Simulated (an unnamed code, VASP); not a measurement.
**One calculation of Ti, two programs**

File INCAR:

```
SYSTEM = Ti
  ALGO = Normal
  EDIFF = 1E-6
  ENCUT = 520
  GGA = PE
  ISIF = 2
  ISMEAR = -1
  ISPIN = 2
  LASPH = .TRUE.
  LCHARG = .FALSE.
  LMAXMIX = 4
  LORBIT = 11
  LREAL = .FALSE.
  LWAVE = .FALSE.
  MAGMOM = 1.648 1.648
  NBANDS = 23
  NELM = 150
  PREC = Accurate
  SIGMA = 0.05
```

Contents of KPOINTS:

```
k-points
0
G
  15 15 15
  0 0 0
```

File POSCAR:

```
Ti
1.0
    0.0000000000      3.0155587199      3.0155587199
    3.0155587199      0.0000000000      3.0155587199
    3.0155587199      3.0155587199      0.0000000000
Ti
2
Direct
    0.1250000000      0.1250000000      0.1250000000
    0.8750000000      0.8750000000      0.8750000000
```

Input for the unnamed code:

```yaml
crystal:
  lattice:
    - [0.0, 3.0155588838, 3.0155588838]
    - [3.0155588838, 0.0, 3.0155588838]
    - [3.0155588838, 3.0155588838, 0.0]
  atoms:
    - { symbol: Ti, position: [0.125, 0.125, 0.125], spin: 1.648 }
    - { symbol: Ti, position: [0.875, 0.875, 0.875], spin: 1.648 }
hamiltonian:
  xc: pbe
  pseudopotentials:
    kind: paw
    paw:
      Ti: "pseudopotentials/Ti.paw"
basis:
  ecutwfc: 420
  fft_grid_basis: typed
kpoints:
  mp_grid: { grid: [15, 15, 15], shift: [0, 0, 0] }
magnetization:
  spin_polarized: true
scf:
  occupations: { method: fermi_dirac, width: 0.05 }
```

Alike in both runs: task single point; functional PBE; k mesh 15 × 15 × 15; occupations fermi-dirac, width 0.05 eV; collinear spin.

|  | VASP | unnamed code |
| --- | --- | --- |
| version | VASP 6.6.1 | unnamed code |
| potentials or method | VASP PAW PBE potentials, release 64 (Ti_sv) | plane waves (420 eV) with PAW, scalar-relativistic |
| plane-wave cutoff (eV) | 520 | 420 |
| valence electrons in the cell | 24 | 24 |

```tsv
	VASP	unnamed code	unnamed code less VASP
net moment per atom (μB)	2.28	2.28	-0.003
size of the moment on the site where the two differ most (μB)	1.76	1.64	-0.111
```

Site moments also hang on the region over which each program counts them.

Cost of the runs:

- unnamed code: 8 s of wall time on 2 threads of an Arm Neoverse V1, started by `dft run input.yaml --threads 2 --pin off --max-ram 6144MiB --backend cpu --events-out ev --progress --plain --runs-dir out`.

Each time is that of a single run on a host shared with other jobs, which can slow it. A time includes anything else that the run computed. The unnamed code was a development build.
